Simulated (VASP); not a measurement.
Set up this calculation in VASP 6.6.1, as the native input.

```yaml
Task: single point
Functional: PBE
Potentials_or_basis: VASP PAW PBE potentials, release 64 (Pd, C)
Cutoff: 600 eV
k_mesh: 6 × 6 × 6
Occupations: gaussian, width 0.1 eV
Spin: collinear spin
Starting_moments: "[1.0, 1.0, 0.0] μB"
Dipole_correction: no
Further_INCAR_settings: ALGO = Normal; EDIFF = 1e-06; NBANDS = 23
```

The structure of Pd2C lies in POSCAR:

```
Pd2C
1.0
    0.0000000000      2.6757844755      2.6757844755
    2.6757844755      0.0000000000      2.6757844755
    2.6757844755      2.6757844755      0.0000000000
Pd C
2 1
Direct
    0.2500000000      0.2500000000      0.2500000000
    0.7500000000      0.7500000000      0.7500000000
    0.0000000000      0.0000000000      0.0000000000
```

The cell was generated, and may not be a known phase.

One way to write it, as run:

INCAR

```
SYSTEM = Pd2C
  PREC = Accurate
  ENCUT = 600
  EDIFF = 1E-6
  ISMEAR = 0
  SIGMA = 0.1
  LREAL = .FALSE.
  LASPH = .TRUE.
  NELM = 200
  ALGO = Normal
  ISIF = 2
  LWAVE = .FALSE.
  LCHARG = .TRUE.
  ISPIN = 2
  MAGMOM = 1 1 0
  LORBIT = 11
  LMAXMIX = 4
  GGA = PE
  LELF = .TRUE.
  LVHAR = .TRUE.
  NBANDS = 23
  GGA_COMPAT = .FALSE.
```

KPOINTS

```
Automatic mesh
0
G
  6 6 6
  0 0 0
```

Potentials or basis: VASP PAW PBE potentials, release 64 (Pd, C).

Run with:

```sh
$ cat potpaw_PBE.64/Pd/POTCAR potpaw_PBE.64/C/POTCAR > POTCAR
$ mpirun -np 1 vasp_std > vasp.out
```

It gave:

| Quantity | Value |
| --- | --- |
| Pressure | -0.2 GPa |
| Band gap on the k mesh | zero (filled and empty bands overlap) |
| Net moment | 0.00 μB per cell |
| Valence electrons inside the program's atomic spheres | Pd 9.55; C 2.12 |

Run time: 22 s on 1 thread of Intel Xeon 8481C (shared host), peak memory 0.2 GiB.
